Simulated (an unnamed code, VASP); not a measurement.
## One calculation of ZnBr, two programs

```
CELL_PARAMETERS angstrom
2.08702 1.20494 3.33031
-2.08702 1.20494 3.33031
0.00000 -2.40988 3.33031
ATOMIC_POSITIONS crystal
Zn 0.00000 0.00000 0.00000
Br 0.50000 0.50000 0.50000
```

Alike in both runs: task relaxation of cell and atoms; functional PBE; k mesh 18 × 18 × 18; occupations gaussian, width 0.1 eV; no spin polarisation.

```csv
,VASP,unnamed code
version,VASP 6.6.1,unnamed code
potentials or method,"VASP PAW PBE potentials, release 64 (Zn, Br)","scalar-relativistic, plane waves, PAW"
plane-wave cutoff (eV),600,420
valence electrons in the cell,19,19
```

|  | VASP | unnamed code | unnamed code less VASP |
| --- | --- | --- | --- |
| gap on the k mesh at the Fermi level, each at its own relaxed structure (eV) | none | none | - |
| relaxed volume (Å³/atom) | 24.98 | 24.99 | +0.013 |
| relaxed length of the cell vector where the two differ most in proportion (Å) | 4.135 | 4.132 | -0.0024 |

A gap of «none» marks a metal or a gap that the smearing closes.

How long it took:

- unnamed code: 93 s of wall time on 1 thread of an Arm Neoverse V2, started by `dft run input.yaml --threads 1 --pin off --max-ram 2048MiB --backend cpu --events-out ev --progress --plain --runs-dir out`.

Each run was timed once on a shared host, so it is rough. The unnamed code's time covers its whole relaxation, of 5 steps. The unnamed code was a development build. These times show the scale of the cost.
